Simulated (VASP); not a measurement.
# NaCl (I4/mmm) in VASP: a series of runs

Runs on NaCl. Level: r2SCAN. Tasks: single point.

Everything below comes from runs of VASP 6.6.1. Logs are shortened: lines on timing, memory, paths and dates and some standing lists are left out, and cuts for length are marked.

## 1. The cell of the first run

It takes space group I4/mmm (No. 139, tetragonal). Conventional cell: a = 3.845 Å, b = 3.845 Å, c = 5.679 Å, α = 90.00°, β = 90.00°, γ = 90.00°. Na (site symmetry 4/mmm) has 6 Cl at 2.72 to 2.84 Å within 3.6 Å. Within 3.6 Å of Cl (site symmetry 4/mmm) lie 6 Na at 2.72 to 2.84 Å.

## 2. Single point, r2SCAN (epitaxial xy strain -3.0%)

POSCAR reads:

```
NaCl
1.0
    0.0000000000      2.7186178606      2.8393271002
    2.7186178606      0.0000000000      2.8393271002
    2.7186178606      2.7186178606      0.0000000000
Na Cl
1 1
Direct
    0.0000000000      0.0000000000      0.0000000000
    0.5000000000      0.5000000000      0.5000000000
```

INCAR.step1 reads:

```
PREC = Accurate
ENCUT = 520
ISMEAR = 0
SIGMA = 0.01
LREAL = F
LASPH = T
NELM = 80
NBANDS = 14
GGA = PE
ALGO = Normal
EDIFF = 1E-4
LWAVE = T
LCHARG = F
```

INCAR.step2 reads:

```
PREC = Accurate
ENCUT = 520
EDIFF = 1E-7
ISMEAR = 0
SIGMA = 0.01
LREAL = F
LASPH = T
NELM = 80
ALGO = Normal
ISIF = 2
LWAVE = F
LCHARG = T
METAGGA = R2SCAN
LMIXTAU = T
LELF = T
LVHAR = T
NBANDS = 14
ISTART = 1
```

KPOINTS reads:

```
regular mesh
0
Gamma
  8 8 8
```

Potentials or basis: VASP PAW PBE potentials, release 64 (Na_pv, Cl).

Started as:

```console
$ cat potpaw_PBE.64/Na_pv/POTCAR potpaw_PBE.64/Cl/POTCAR > POTCAR
$ cp INCAR.step1 INCAR
$ mpirun -np 1 vasp_std > vasp.out
$ cp INCAR.step2 INCAR
$ mpirun -np 1 vasp_std > vasp.out
```

OUTCAR:

```text
PREC = Accurate
   ENCUT = 520
   EDIFF = 1E-7
   ISMEAR = 0
   LREAL = F
   LASPH = T
   NELM = 80
   ISIF = 2
   METAGGA = R2SCAN
   ISTART = 1

 ion  position               nearest neighbor table
   1  0.000  0.000  0.000-   2 2.72   2 2.72   2 2.72   2 2.72
   2  0.500  0.500  0.500-   1 2.72   1 2.72   1 2.72   1 2.72

  LATTYP: Found a body centered tetragonal cell.
 ALAT       =     3.8447062494
 C/A-ratio  =     1.4770060005

  Lattice vectors:

 A1 = (  -2.7186178606,   0.0000000000,   2.8393271002)
 A2 = (   2.7186178606,   0.0000000000,   2.8393271002)
 A3 = (   0.0000000000,   2.7186178606,  -2.8393271002)

Analysis of symmetry for initial positions (statically):
=====================================================================
 Subroutine PRICEL returns:
 Original cell was already a primitive cell.

 Routine SETGRP: Setting up the symmetry group for a
 body centered tetragonal supercell.

 Subroutine GETGRP returns: Found 16 space group operations
 (whereof 16 operations were pure point group operations)
 out of a pool of 16 trial point group operations.

The static configuration has the point symmetry D_4h.

Analysis of symmetry for dynamics (positions and initial velocities):
=====================================================================
 Subroutine PRICEL returns:
 Original cell was already a primitive cell.

 Routine SETGRP: Setting up the symmetry group for a
 body centered tetragonal supercell.

 Subroutine GETGRP returns: Found 16 space group operations
 (whereof 16 operations were pure point group operations)
 out of a pool of 16 trial point group operations.

The dynamic configuration has the point symmetry D_4h.

 Subroutine INISYM returns: Found 16 space group operations
 (whereof 16 operations are pure point group operations),
 and found     1 'primitive' translations

----------------------------------------------------------------------------------------

                                     Primitive cell

  volume of cell :      41.9703

  direct lattice vectors                    reciprocal lattice vectors
     0.000000000  2.718617861  2.839327100    -0.183916985  0.183916985  0.176098062
     2.718617861  0.000000000  2.839327100     0.183916985 -0.183916985  0.176098062
     2.718617861  2.718617861  0.000000000     0.183916985  0.183916985 -0.176098062

  length of vectors
     3.930987338  3.930987338  3.844706249     0.314104190  0.314104190  0.314104190

  position of ions in fractional coordinates (direct lattice)
     0.000000000  0.000000000  0.000000000
     0.500000000  0.500000000  0.500000000

  ion indices of the primitive-cell ions
   primitive index   ion index
                 1           1
                 2           2

----------------------------------------------------------------------------------------

 KPOINTS: regular mesh

Automatic generation of k-mesh.
 Grid dimensions read from file:
 generate k-points for:    8    8    8

 Generating k-lattice:

  Cartesian coordinates                     Fractional coordinates (reciprocal lattice)
    -0.022989623  0.022989623  0.022012258     0.125000000  0.000000000  0.000000000
     0.022989623 -0.022989623  0.022012258     0.000000000  0.125000000  0.000000000
     0.022989623  0.022989623 -0.022012258     0.000000000  0.000000000  0.125000000

  Length of vectors
     0.039263024  0.039263024  0.039263024

  Shift w.r.t. Gamma in fractional coordinates (k-lattice)
     0.000000000  0.000000000  0.000000000

 Subroutine IBZKPT returns following result:
 ===========================================

 Found     59 irreducible k-points:

 Following reciprocal coordinates:
            Coordinates               Weight
  0.000000  0.000000  0.000000      1.000000
  0.125000  0.000000  0.000000      8.000000
  0.250000  0.000000  0.000000      8.000000
  0.375000  0.000000  0.000000      8.000000
  0.500000  0.000000  0.000000      4.000000
  0.125000  0.125000  0.000000      2.000000
[... 16 lines left out ...]
  0.250000  0.000000  0.125000     16.000000
  0.375000  0.000000  0.125000     16.000000
 [... further k-points ...]
   k-points           NKPTS =     59   k-points in BZ     NKDIM =     59   number of bands    NBANDS=     14
   number of dos      NEDOS =    301   number of ions     NIONS =      2
   total plane-waves  NPLWV =  27000
   dimension x,y,z NGX =    30 NGY =   30 NGZ =   30
   dimension x,y,z NGXF=    60 NGYF=   60 NGZF=   60
   ions per type =               1   1
   NGX,Y,Z   is equivalent  to a cutoff of  12.69, 12.69, 12.97 a.u.
   NGXF,Y,Z  is equivalent  to a cutoff of  25.37, 25.37, 25.94 a.u.
 SYSTEM =  unknown system
   PREC   = accura    normal or accurate (medium, high low for compatibility)
   ISTART =      1    job   : 0-new  1-cont  2-samecut
   ICHARG =      0    charge: 1-file 2-atom 10-const
   ISPIN  =      1    spin polarized calculation?
   LNONCOLLINEAR =      F non collinear calculations
   LSORBIT =      F    spin-orbit coupling
   LASPH  =      T    aspherical Exc in radial PAW
   ENCUT  =  520.0 eV  38.22 Ry    6.18 a.u.   7.31  7.31  7.15*2*pi/ulx,y,z
   NELM   =     80;   NELMIN=  2; NELMDL=  0     # of ELM steps
   EDIFF  = 0.1E-06   stopping-criterion for ELM
   LREAL  =      F    real-space projection
   EDIFFG = 0.1E-05   stopping-criterion for IOM
   NSW    =      0    number of steps for IOM
   IBRION =     -1    ionic relax: 0-MD 1-quasi-New 2-CG
   NFREE  =      0    steps in history (QN), initial steepest desc. (CG)
   ISIF   =      2    stress and relaxation
   ISYM   =      2    0-nonsym 1-usesym 2-fastsym
   POTIM  = 0.5000    time-step for ionic-motion
   TEBEG  =    0.0;   TEEND  =   0.0 temperature during run
   PSTRESS=    0.0 pullay stress
   NELECT =      14.0000    total number of electrons
   NUPDOWN=      -1.0000    fix difference up-down
   EMIN   =  10.00;   EMAX   =-10.00  energy-range for DOS
   EFERMI =   0.00;   METHOD = LEGACY
   ISMEAR =     0;   SIGMA  =   0.01  broadening in eV -4-tet -1-fermi 0-gaus
   EFERMI_NEDOS =   21; number of points for ismear=-14 and -15
   IALGO  =     38    algorithm
   IMIX   =      4    mixing-type and parameters
     AMIX     =   0.40;   BMIX     =  1.00
     AMIX_MAG =   1.60;   BMIX_MAG =  1.00
  volume/ion in A,a.u.               =      20.99       141.61
  Fermi-wavevector in a.u.,A,eV,Ry     =   1.135369  2.145536 17.538755  1.289062
  Thomas-Fermi vector in A             =   2.272073
   LORBIT       =      0    0 simple, 1 ext, 2 COOP (PROOUT), +10 PAW based schemes
   METAGGA = R2SCAN    functional components
   LHFCALC =     F    Hartree Fock is set to
   AEXX    =    0.0000 exact exchange contribution
   IVDW    =     0    specifies the selected vdW correction
   LEPSILON=     F    determine dielectric tensor
   LRPA    =     F    only Hartree local field effects (RPA)
 non-spin polarized calculation
 Gauss-broadening in eV      SIGMA  =   0.01
  energy-cutoff  :      520.00
  volume of cell :       41.97
 maximum number of plane-waves:      1146
 NGX is ok and might be reduce to    30

 number of electron      14.0000005 magnetization

 Free energy of the ion-electron system (eV)
  ---------------------------------------------------
  ext. energy  EPLUGINS =         0.00000000
  ---------------------------------------------------
  free energy    TOTEN  =       -13.77364893 eV

  energy without entropy =      -13.77364893  energy(sigma->0) =      -13.77364893

 E-fermi :  -0.7026     XC(G=0):  -8.9549

 val. band max:       -0.7526935353   @ k =   0.0000   0.0000   0.0000
 cond. band min:       5.4419659640   @ k =   0.0000   0.0000   0.0000
 fundamental gap:      6.1946594994
 Fermi energy:        -0.7026468558

 k-point     1 :       0.0000    0.0000    0.0000
  band No.  band energies     occupation
      1     -22.1689      2.00000
      2     -22.1650      2.00000
      3     -22.1648      2.00000
      4     -14.1507      2.00000
      5      -0.7715      2.00000
      6      -0.7715      2.00000
      7      -0.7527      2.00000
      8       5.4420      0.00000
      9      10.8334      0.00000
     10      11.1781      0.00000
     11      11.1781      0.00000
     12      13.1141      0.00000
     13      13.6697      0.00000
     14      15.1460      0.00000

 k-point     2 :       0.1250    0.0000    0.0000
  band No.  band energies     occupation
      1     -22.1725      2.00000
      2     -22.1676      2.00000
      3     -22.1652      2.00000
      4     -14.0929      2.00000
      5      -1.1627      2.00000
      6      -0.8148      2.00000
      7      -0.8145      2.00000
      8       5.9568      0.00000
      9      10.5196      0.00000
     10      11.1717      0.00000
     11      11.4135      0.00000
     12      12.9601      0.00000
     13      13.4379      0.00000
     14      16.2116      0.00000

 k-point     3 :       0.2500    0.0000    0.0000
  band No.  band energies     occupation
      1     -22.1860      2.00000
      2     -22.1695      2.00000
      3     -22.1656      2.00000
      4     -13.9488      2.00000
      5      -1.9654      2.00000
      6      -0.9453      2.00000
      7      -0.9160      2.00000
      8       6.9031      0.00000
      9      10.1199      0.00000
     10      11.2968      0.00000
     11      11.6966      0.00000
     12      13.3599      0.00000
     13      13.5591      0.00000
     14      16.5107      0.00000
[... 324 lines left out ...]
 k-point    23 :       0.2500    0.0000    0.1250
  band No.  band energies     occupation
      1     -22.1818      2.00000
      2     -22.1710      2.00000
      3     -22.1674      2.00000
      4     -13.9575      2.00000
      5      -1.7893      2.00000
      6      -1.0166      2.00000
      7      -0.9813      2.00000
      8       6.9962      0.00000
      9       9.6344      0.00000
     10      11.5468      0.00000
     11      11.8291      0.00000
     12      12.6154      0.00000
     13      13.8979      0.00000
     14      17.6074      0.00000

 k-point    24 :       0.3750    0.0000    0.1250
  band No.  band energies     occupation
      1     -22.1948      2.00000
      2     -22.1722      2.00000
      3     -22.1679      2.00000
      4     -13.8131      2.00000
      5      -2.4317      2.00000
      6      -1.1425      2.00000
      7      -1.1220      2.00000
      8       7.6295      0.00000
      9       9.9374      0.00000
     10      10.9989      0.00000
     11      11.6761      0.00000
     12      13.9159      0.00000
     13      15.2347      0.00000
     14      17.1462      0.00000

 [... further k-points ...]

------------------------ aborting loop because EDIFF is reached ----------------------------------------

  FORCE on cell =-STRESS in cart. coord.  units (eV):
  Direction    XX          YY          ZZ          XY          YZ          ZX
  --------------------------------------------------------------------------------------
  -------------------------------------------------------------------------------------
  Total        0.5796398      0.5796398     -0.0629975      0.0000000     -0.0000000      0.0000000
  in kB       22.1272275     22.1272275     -2.4048741      0.0000000     -0.0000000      0.0000000
  external PRESSURE =      13.9498603 kB  Pullay stress =       0.0000000 kB

 VOLUME and BASIS-vectors are now :
 -----------------------------------------------------------------------------
  energy-cutoff  :      520.00
  volume of cell :       41.97
      direct lattice vectors                 reciprocal lattice vectors
     0.000000000  2.718617861  2.839327100    -0.183916985  0.183916985  0.176098062
     2.718617861  0.000000000  2.839327100     0.183916985 -0.183916985  0.176098062
     2.718617861  2.718617861  0.000000000     0.183916985  0.183916985 -0.176098062

 POSITION                                       TOTAL-FORCE (eV/Angst)
 -----------------------------------------------------------------------------------
      0.00000      0.00000      0.00000        -0.000000     -0.000000      0.000000
      2.71862      2.71862      2.83933         0.000000      0.000000      0.000000
 -----------------------------------------------------------------------------------
    total drift:                               -0.000000      0.000000      0.000000

  FREE ENERGIE OF THE ION-ELECTRON SYSTEM (eV)
  ---------------------------------------------------
  free  energy   TOTEN  =       -13.7736489349 eV

  energy  without entropy=      -13.7736489349  energy(sigma->0) =      -13.77364893
```

It took 96 s on 1 thread of AMD EPYC 9R45 (Zen 5), shared host; peak memory 0.15 GiB.

Results:

```yaml
Free_energy: -13.7736 eV
Pressure: 1.4 GPa
Band_gap_on_the_k_mesh: 6.19 eV
```

Caveat: the cell differs from its parent crystal (epitaxial xy strain -3.0%); the PAW data sets were made with another functional, which shifts forces and pressure a little.

(Part 1 of 3 ends here.)
